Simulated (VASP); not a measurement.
# MoS2 in VASP: single point with PBE

Aim: the single point of MoS2 with PBE.

Program: VASP 6.6.1. These are calculated values, not measurements. Logs are shortened: lines on timing, memory, paths and dates and some standing lists are left out, and cuts for length are marked.

### 1 The cell of the first run

The cell holds a slab with vacuum, 12 atoms: a = 3.184 Å, b = 3.184 Å, c = 34.479 Å, α = 90.00°, β = 90.00°, γ = 120.00°.

### 2 Single point, PBE (atoms moved at random)

File INCAR:

```
SYSTEM = MoS2
ALGO = Normal ; EDIFF = 1E-7
ENCUT = 520 ; GGA = PE
ISIF = 2 ; ISMEAR = -1
KPAR = 4 ; LASPH = .TRUE.
LCHARG = .FALSE. ; LREAL = .FALSE.
LWAVE = .FALSE. ; NBANDS = 64
NELM = 100 ; PREC = Accurate
SIGMA = 0.05
```

File KPOINTS:

```
k-points
0
G
  10 10 1
  0 0 0
```

File POSCAR:

```
MoS2
1.0
    3.1837189491      0.0000000000      0.0000000000
   -1.5918594745      2.7571814884      0.0000000000
    0.0000000000      0.0000000000     34.4792384800
Mo S
4 8
Direct
    0.3331600000      0.6743670000      0.0932870000
    0.3349630000      0.6733850000      0.7213480000
    0.6729390000      0.3514330000      0.2796830000
    0.6825040000      0.3529300000      0.9057120000
    0.6633910000      0.3385470000      0.0490810000
    0.6547310000      0.3421420000      0.6761940000
    0.3290650000      0.6612750000      0.2354510000
    0.3335140000      0.6689410000      0.8617640000
    0.6685240000      0.3357200000      0.1397050000
    0.6802430000      0.3484700000      0.7650270000
    0.3393980000      0.6541990000      0.3243320000
    0.3383990000      0.6623010000      0.9515420000
```

Potentials or basis: VASP PAW PBE potentials, release 64 (Mo_sv, S).

Run with:

```console
cat potpaw_PBE.64/Mo_sv/POTCAR potpaw_PBE.64/S/POTCAR > POTCAR
mpirun -np 4 vasp_std > vasp.out
```

OUTCAR:

```text
SYSTEM = MoS2
   EDIFF = 1E-7
   ENCUT = 520
   GGA = PE
   ISIF = 2
   ISMEAR = -1
   LASPH = .TRUE.
   LREAL = .FALSE.
   NELM = 100
   PREC = Accurate

 ion  position               nearest neighbor table
   1  0.333  0.674  0.093-   5 2.38   5 2.39   5 2.39   9 2.43   9 2.43   9 2.45
   2  0.335  0.673  0.721-  10 2.35   6 2.38  10 2.38  10 2.39   6 2.41   6 2.44
   3  0.673  0.351  0.280-  11 2.33   7 2.36   7 2.37  11 2.40   7 2.44  11 2.46
   4  0.683  0.353  0.906-   8 2.35   8 2.38  12 2.40  12 2.40   8 2.42  12 2.47
   5  0.663  0.339  0.049-   1 2.38   1 2.39   1 2.39
   6  0.655  0.342  0.676-   2 2.38   2 2.41   2 2.44
   7  0.329  0.661  0.235-   3 2.36   3 2.37   3 2.44
   8  0.334  0.669  0.862-   4 2.35   4 2.38   4 2.42
   9  0.669  0.336  0.140-   1 2.43   1 2.43   1 2.45
  10  0.680  0.348  0.765-   2 2.35   2 2.38   2 2.39
  11  0.339  0.654  0.324-   3 2.33   3 2.40   3 2.46
  12  0.338  0.662  0.952-   4 2.40   4 2.40   4 2.47

  LATTYP: Found a hexagonal cell.
 ALAT       =     3.1837189491
 C/A-ratio  =    10.8298625071

  Lattice vectors:

 A1 = (   3.1837189491,   0.0000000000,   0.0000000000)
 A2 = (  -1.5918594745,   2.7571814884,   0.0000000000)
 A3 = (   0.0000000000,   0.0000000000,  34.4792384800)

Analysis of symmetry for initial positions (statically):
=====================================================================
 Subroutine PRICEL returns:
 Original cell was already a primitive cell.

 Routine SETGRP: Setting up the symmetry group for a
 hexagonal supercell.

 Subroutine GETGRP returns: Found  1 space group operations
 (whereof  1 operations were pure point group operations)
 out of a pool of 24 trial point group operations.

The static configuration has the point symmetry C_1 .

Analysis of symmetry for dynamics (positions and initial velocities):
=====================================================================
 Subroutine PRICEL returns:
 Original cell was already a primitive cell.

 Routine SETGRP: Setting up the symmetry group for a
 hexagonal supercell.

 Subroutine GETGRP returns: Found  1 space group operations
 (whereof  1 operations were pure point group operations)
 out of a pool of 24 trial point group operations.

The dynamic configuration has the point symmetry C_1 .

 Subroutine INISYM returns: Found  1 space group operations
 (whereof  1 operations are pure point group operations),
 and found     1 'primitive' translations

----------------------------------------------------------------------------------------

                                     Primitive cell

  volume of cell :     302.6619

  direct lattice vectors                    reciprocal lattice vectors
     3.183718949  0.000000000  0.000000000     0.314098077  0.181344609  0.000000000
    -1.591859475  2.757181488  0.000000000     0.000000000  0.362689219  0.000000000
     0.000000000  0.000000000 34.479238480     0.000000000  0.000000000  0.029002961

  length of vectors
     3.183718949  3.183718949 34.479238480     0.362689219  0.362689219  0.029002961

  position of ions in fractional coordinates (direct lattice)
     0.333160000  0.674367000  0.093287000
     0.334963000  0.673385000  0.721348000
     0.672939000  0.351433000  0.279683000
     0.682504000  0.352930000  0.905712000
     0.663391000  0.338547000  0.049081000
     0.654731000  0.342142000  0.676194000
     0.329065000  0.661275000  0.235451000
     0.333514000  0.668941000  0.861764000
     0.668524000  0.335720000  0.139705000
     0.680243000  0.348470000  0.765027000
     0.339398000  0.654199000  0.324332000
     0.338399000  0.662301000  0.951542000

  ion indices of the primitive-cell ions
   primitive index   ion index
                 1           1
                 2           2
                 3           3
                 4           4
                 5           5
                 6           6
                 7           7
                 8           8
                 9           9
                10          10
                11          11
                12          12

----------------------------------------------------------------------------------------

 KPOINTS: k-points

Automatic generation of k-mesh.
 Grid dimensions read from file:
 generate k-points for:   10   10    1

 Generating k-lattice:

  Cartesian coordinates                     Fractional coordinates (reciprocal lattice)
     0.031409808  0.018134461  0.000000000     0.100000000  0.000000000  0.000000000
     0.000000000  0.036268922  0.000000000     0.000000000  0.100000000  0.000000000
     0.000000000  0.000000000  0.029002961     0.000000000  0.000000000  1.000000000

  Length of vectors
     0.036268922  0.036268922  0.029002961

  Shift w.r.t. Gamma in fractional coordinates (k-lattice)
     0.000000000  0.000000000  0.000000000

 Subroutine IBZKPT returns following result:
 ===========================================

 Found     52 irreducible k-points:

 Following reciprocal coordinates:
            Coordinates               Weight
  0.000000  0.000000  0.000000      1.000000
  0.100000  0.000000  0.000000      2.000000
  0.000000  0.100000  0.000000      2.000000
 -0.100000  0.100000  0.000000      2.000000
  0.200000  0.000000  0.000000      2.000000
  0.000000  0.200000  0.000000      2.000000
[... 16 lines left out ...]
 -0.200000  0.300000  0.000000      2.000000
  0.100000  0.200000  0.000000      2.000000
 [... further k-points ...]
   k-points           NKPTS =     52   k-points in BZ     NKDIM =     52   number of bands    NBANDS=     64
   number of dos      NEDOS =    301   number of ions     NIONS =     12
   total plane-waves  NPLWV = 147456
   dimension x,y,z NGX =    24 NGY =   24 NGZ =  256
   dimension x,y,z NGXF=    48 NGYF=   48 NGZF=  512
   ions per type =               4   8
   NGX,Y,Z   is equivalent  to a cutoff of  12.53, 12.53, 12.34 a.u.
   NGXF,Y,Z  is equivalent  to a cutoff of  25.06, 25.06, 24.69 a.u.
 SYSTEM =  MoS2
   PREC   = accura    normal or accurate (medium, high low for compatibility)
   ISTART =      0    job   : 0-new  1-cont  2-samecut
   ICHARG =      2    charge: 1-file 2-atom 10-const
   ISPIN  =      1    spin polarized calculation?
   LNONCOLLINEAR =      F non collinear calculations
   LSORBIT =      F    spin-orbit coupling
   LASPH  =      T    aspherical Exc in radial PAW
   ENCUT  =  520.0 eV  38.22 Ry    6.18 a.u.   5.92  5.92 64.11*2*pi/ulx,y,z
   NELM   =    100;   NELMIN=  2; NELMDL= -5     # of ELM steps
   EDIFF  = 0.1E-06   stopping-criterion for ELM
   LREAL  =      F    real-space projection
   EDIFFG = 0.1E-05   stopping-criterion for IOM
   NSW    =      0    number of steps for IOM
   IBRION =     -1    ionic relax: 0-MD 1-quasi-New 2-CG
   NFREE  =      0    steps in history (QN), initial steepest desc. (CG)
   ISIF   =      2    stress and relaxation
   ISYM   =      2    0-nonsym 1-usesym 2-fastsym
   POTIM  = 0.5000    time-step for ionic-motion
   TEBEG  =    0.0;   TEEND  =   0.0 temperature during run
   PSTRESS=    0.0 pullay stress
   NELECT =     104.0000    total number of electrons
   NUPDOWN=      -1.0000    fix difference up-down
   EMIN   =  10.00;   EMAX   =-10.00  energy-range for DOS
   EFERMI =   0.00;   METHOD = LEGACY
   ISMEAR =    -1;   SIGMA  =   0.05  broadening in eV -4-tet -1-fermi 0-gaus
   EFERMI_NEDOS =   21; number of points for ismear=-14 and -15
   IALGO  =     38    algorithm
   IMIX   =      4    mixing-type and parameters
     AMIX     =   0.40;   BMIX     =  1.00
     AMIX_MAG =   1.60;   BMIX_MAG =  1.00
  volume/ion in A,a.u.               =      25.22       170.21
  Fermi-wavevector in a.u.,A,eV,Ry     =   1.146657  2.166867 17.889230  1.314821
  Thomas-Fermi vector in A             =   2.283340
   LORBIT       =      0    0 simple, 1 ext, 2 COOP (PROOUT), +10 PAW based schemes
   GGA     = PE    functional components
   LHFCALC =     F    Hartree Fock is set to
   AEXX    =    0.0000 exact exchange contribution
   IVDW    =     0    specifies the selected vdW correction
   LEPSILON=     F    determine dielectric tensor
   LRPA    =     F    only Hartree local field effects (RPA)
 non-spin polarized calculation
  energy-cutoff  :      520.00
  volume of cell :      302.66
 maximum number of plane-waves:      8194
   NGX = 11   NGY = 11   NGZ =129

 number of electron     104.0000001 magnetization

 Free energy of the ion-electron system (eV)
  ---------------------------------------------------
  ext. energy  EPLUGINS =         0.00000000
  ---------------------------------------------------
  free energy    TOTEN  =       -87.16004247 eV

  energy without entropy =      -87.16004099  energy(sigma->0) =      -87.16004173

 E-fermi :   4.1800     XC(G=0):  -8.0436

 val. band max:        3.6876084667   @ k =   0.0000   0.0000   0.0000
 cond. band min:       4.7569445307   @ k =   0.4000   0.3000   0.0000
 fundamental gap:      1.0693360640
 Fermi energy:         4.1799647159

 k-point     1 :       0.0000    0.0000    0.0000
  band No.  band energies     occupation
      1     -57.7999      2.00000
      2     -57.7597      2.00000
      3     -57.7223      2.00000
      4     -57.7086      2.00000
      5     -31.9538      2.00000
      6     -31.8992      2.00000
[... 56 lines left out ...]
     63       6.1987      0.00000
     64       6.2306      0.00000

 k-point     2 :       0.1000    0.0000    0.0000
  band No.  band energies     occupation
      1     -57.7963      2.00000
      2     -57.7562      2.00000
      3     -57.7187      2.00000
      4     -57.7050      2.00000
      5     -31.9465      2.00000
      6     -31.8922      2.00000
[... 56 lines left out ...]
     63       6.0706      0.00000
     64       6.1385      0.00000

 k-point     3 :       0.0000    0.1000    0.0000
  band No.  band energies     occupation
      1     -57.7964      2.00000
      2     -57.7562      2.00000
      3     -57.7187      2.00000
      4     -57.7051      2.00000
      5     -31.9467      2.00000
      6     -31.8921      2.00000
[... 1396 lines left out ...]
     63       6.0376      0.00000
     64       6.1641      0.00000

 k-point    24 :       0.1000    0.2000    0.0000
  band No.  band energies     occupation
      1     -57.7794      2.00000
      2     -57.7393      2.00000
      3     -57.7016      2.00000
      4     -57.6882      2.00000
      5     -31.9375      2.00000
      6     -31.9131      2.00000
[... 56 lines left out ...]
     63       6.0297      0.00000
     64       6.1735      0.00000

 [... further k-points ...]

------------------------ aborting loop because EDIFF is reached ----------------------------------------

  FORCE on cell =-STRESS in cart. coord.  units (eV):
  Direction    XX          YY          ZZ          XY          YZ          ZX
  --------------------------------------------------------------------------------------
  -------------------------------------------------------------------------------------
  Total        3.0402545      1.0706499      5.6539623     -0.1173181      0.2558133     -2.4912770
  in kB       16.0939551      5.6676146     29.9299334     -0.6210378      1.3541785    -13.1878761
  external PRESSURE =      17.2305010 kB  Pullay stress =       0.0000000 kB

 VOLUME and BASIS-vectors are now :
 -----------------------------------------------------------------------------
  energy-cutoff  :      520.00
  volume of cell :      302.66
      direct lattice vectors                 reciprocal lattice vectors
     3.183718949  0.000000000  0.000000000     0.314098077  0.181344609  0.000000000
    -1.591859475  2.757181488  0.000000000     0.000000000  0.362689219  0.000000000
     0.000000000  0.000000000 34.479238480     0.000000000  0.000000000  0.029002961

 POSITION                                       TOTAL-FORCE (eV/Angst)
 -----------------------------------------------------------------------------------
     -0.01281      1.85935      3.21646         0.071369     -0.204224      1.119817
     -0.00551      1.85664     24.87153        -0.181898      0.331858     -0.815639
      1.58302      0.96896      9.64326         0.559882     -1.538612      0.185034
      1.61109      0.97309     31.22826        -0.208494     -1.127799      0.981115
      1.57313      0.93344      1.69228         0.054629      0.075412     -0.549065
      1.53984      0.94335     23.31465         0.437344     -0.080725     -0.228084
     -0.00501      1.82326      8.11817        -0.040295      0.687341     -0.693727
     -0.00305      1.84439     29.71297         0.243022      0.525844     -0.775551
      1.59397      0.92564      4.81692        -0.124390      0.128550     -0.581262
      1.61099      0.96080     26.37755        -0.256011     -0.251302      0.978584
      0.03915      1.80375     11.18272        -0.518799      0.851253      0.575382
      0.02308      1.82608     32.80844        -0.036360      0.602404     -0.196604
 -----------------------------------------------------------------------------------
    total drift:                               -0.000146      0.000279      0.000166

  FREE ENERGIE OF THE ION-ELECTRON SYSTEM (eV)
  ---------------------------------------------------
  free  energy   TOTEN  =       -87.1600424666 eV

  energy  without entropy=      -87.1600409895  energy(sigma->0) =      -87.16004173
```

Wall time 18 min (4 MPI ranks of Oxide Virtual Turin-like, shared host); peak memory 0.84 GiB.

What came out:

| Item | Value |
| --- | --- |
| Free energy | -87.1600 eV |
| Largest force | 1.648 eV/Å |
| Band gap on the k mesh | 1.07 eV (least direct gap 1.71 eV) |

Forces on the atoms (eV/Å):
```
Mo   0.071 -0.204  1.120
Mo  -0.182  0.332 -0.816
Mo   0.560 -1.539  0.185
Mo  -0.208 -1.128  0.981
S    0.055  0.075 -0.549
S    0.437 -0.081 -0.228
S   -0.040  0.687 -0.694
S    0.243  0.526 -0.776
S   -0.124  0.129 -0.581
S   -0.256 -0.251  0.979
S   -0.519  0.851  0.575
S   -0.036  0.602 -0.197
```

Levels at points of the mesh, in eV from the valence-band top:
```csv
k point,band 50,band 51,band 52,band 53,band 54,band 55
"(0.00, 0.00, 0.00)",-0.47,-0.20,0.00,1.71,1.90,2.06
"(0.50, 0.00, 0.00)",-1.19,-1.15,-1.13,1.55,1.64,1.66
"(0.00, 0.50, 0.00)",-1.16,-1.11,-1.06,1.64,1.65,1.67
"(0.50, 0.50, 0.00)",-1.22,-1.20,-1.10,1.51,1.64,1.66
```

Caveat: the cell differs from its parent crystal (atoms moved at random); there is no dipole correction, which matters where the two faces differ.
